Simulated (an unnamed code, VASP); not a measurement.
## Two plane-wave programs on Bi

Contents of POSCAR:

```
Bi
1.0
    0.0000000000      3.7123069275      3.7123069275
    3.7123069275      0.0000000000      3.7123069275
    3.7123069275      3.7123069275      0.0000000000
Bi
2
Direct
    0.1250000000      0.1250000000      0.1250000000
    0.8750000000      0.8750000000      0.8750000000
```

The input INCAR.step1:

```
PREC = Accurate ; ENCUT = 550
ISMEAR = -1 ; SIGMA = 0.1
LREAL = False ; LASPH = True
NELM = 120 ; NBANDS = 22
GGA = PE ; ALGO = Normal
EDIFF = 1E-5 ; LWAVE = True
LCHARG = False ; GGA_COMPAT = False
```

The input INCAR.step2:

```
PREC = Accurate ; ENCUT = 550
EDIFF = 1E-6 ; ISMEAR = -1
SIGMA = 0.1 ; LREAL = False
LASPH = True ; NELM = 120
ALGO = Normal ; ISIF = 2
LWAVE = False ; LCHARG = False
METAGGA = R2SCAN ; LMIXTAU = True
NBANDS = 22 ; ISTART = 1
GGA_COMPAT = False
```

The input KPOINTS:

```
Automatic mesh
0
Gamma
  9 9 9
```

Input for the unnamed code:

```yaml
crystal:
  lattice:
    - [0.0, 3.7123069275, 3.7123069275]
    - [3.7123069275, 0.0, 3.7123069275]
    - [3.7123069275, 3.7123069275, 0.0]
  atoms:
    - { symbol: Bi, position: [0.125, 0.125, 0.125] }
    - { symbol: Bi, position: [0.875, 0.875, 0.875] }
hamiltonian:
  xc: r2scan
  pseudopotentials:
    kind: paw
    paw:
      Bi: "pseudopotentials/Bi.paw"
basis:
  ecutwfc: 500
  fft_grid_basis: typed
kpoints:
  mp_grid: { grid: [9, 9, 9], shift: [0, 0, 0] }
magnetization:
  spin_polarized: false
scf:
  occupations: { method: fermi_dirac, width: 0.1 }
  lower_state_search: "off"
output:
  stress: true
```

Alike in both runs: task single point; functional r2SCAN; k mesh 9 × 9 × 9; occupations fermi-dirac, width 0.1 eV; no spin polarisation.

```csv
,VASP,unnamed code
version,VASP 6.6.1,unnamed code
potentials or method,"VASP PAW PBE potentials, release 64 (Bi_d)","plane waves (500 eV) with PAW, scalar-relativistic"
plane-wave cutoff (eV),550,500
valence electrons in the cell,30,30
```

```tsv
	VASP	unnamed code	unnamed code less VASP
pressure (GPa)	-2.1	-2.1	+0.04
```

VASP's potentials were made for PBE, not for r2SCAN. With one functional, cell and mesh, what is left measures potentials, basis and numerics.

Neither program's run includes spin-orbit coupling.

Cost of the runs:

- unnamed code: 15 s of wall time on 1 thread of an Intel Xeon Platinum 8259CL (Skylake/Cascade Lake), started by `dft run input.yaml --threads 1 --pin off --max-ram 3584MiB --backend cpu --events-out ev --progress --plain --runs-dir out`.

Each run was timed once on a host shared with other jobs, which can slow it. A run may also have computed things that aren't shown. The unnamed code was a development build.
